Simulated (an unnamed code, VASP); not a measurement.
**One calculation of Fe, two programs**

File INCAR:

```
PREC = Accurate ; ENCUT = 520
EDIFF = 1E-7 ; ISMEAR = -1
SIGMA = 0.05 ; LREAL = F
LASPH = T ; NELM = 150
ALGO = Normal ; ISIF = 2
LWAVE = F ; LCHARG = T
ISPIN = 2 ; MAGMOM = 2.5
LORBIT = 11 ; LMAXMIX = 4
LELF = T ; LVHAR = T
NBANDS = 14
```

File KPOINTS:

```
regular mesh
0
Gamma
  21 21 21
```

POSCAR

```
Fe
1.0
   -1.3523881337      1.3523881337      1.3523881337
    1.3523881337     -1.3523881337      1.3523881337
    1.3523881337      1.3523881337     -1.3523881337
Fe
1
Direct
    0.0000000000      0.0000000000      0.0000000000
```

Input for the unnamed code:

```yaml
crystal:
  lattice:
    - [-1.3523881337, 1.3523881337, 1.3523881337]
    - [1.3523881337, -1.3523881337, 1.3523881337]
    - [1.3523881337, 1.3523881337, -1.3523881337]
  atoms:
    - { symbol: Fe, position: [0.0, 0.0, 0.0], spin: 2.5 }
magnetization:
  spin_polarized: true
kpoints:
  mp_grid: { grid: [21, 21, 21] }
scf:
  occupations: { method: fermi_dirac, width: 0.05 }
hamiltonian:
  xc: lda
  pseudopotentials: { kind: paw }
output:
  forces: true
  stress: true
  eigenvalues: true
  populations: true
```

Change from the starting cell: volume scaled by 0.95, PAW files.

Alike in both runs: task single point; functional LDA; k mesh 21 × 21 × 21; occupations fermi-dirac, width 0.05 eV; collinear spin.

|  | VASP | unnamed code |
| --- | --- | --- |
| version | VASP 6.6.1 | unnamed code |
| potentials or method | VASP PAW LDA potentials, release 64 (Fe) | PAW with the unnamed code's default frozen-core files, scalar-relativistic |
| plane-wave cutoff (eV) | 520 | 420 |
| valence electrons in the cell | 8 | 16 |

```csv
,VASP,unnamed code,unnamed code less VASP
pressure (GPa),13.1,14.4,+1.34
net moment per atom (μB),1.86,1.91,+0.047
size of the moment on the site where the two differ most (μB),1.83,1.90,+0.076
```

LDA's correlation is that of Perdew and Zunger in VASP and of Perdew and Wang (1992) in the unnamed code. Site moments also hang on the region over which each program counts them. VASP's potentials hold 8 valence electrons a cell and the unnamed code's 16, so a difference there can come from the potentials and not from the codes.

How long it took:

|  | unnamed code | VASP |
| --- | --- | --- |
| wall time | 7.6 s | not given |
| run on | 1 thread | 1 core |
| processor | Arm Neoverse V2 | AMD EPYC 9R45 (Zen 5) |
| launch command | `dft run input.yaml --threads 1 --pin off --max-ram 3072MiB --backend cpu --events-out ev --progress --plain --runs-dir out` | `mpirun -np 1 vasp_std > vasp.out` |

Each time is that of a single run on a host shared with other jobs, which can slow it. A run may also have computed things that aren't shown. The unnamed code was a development build. These times show the scale of the cost.
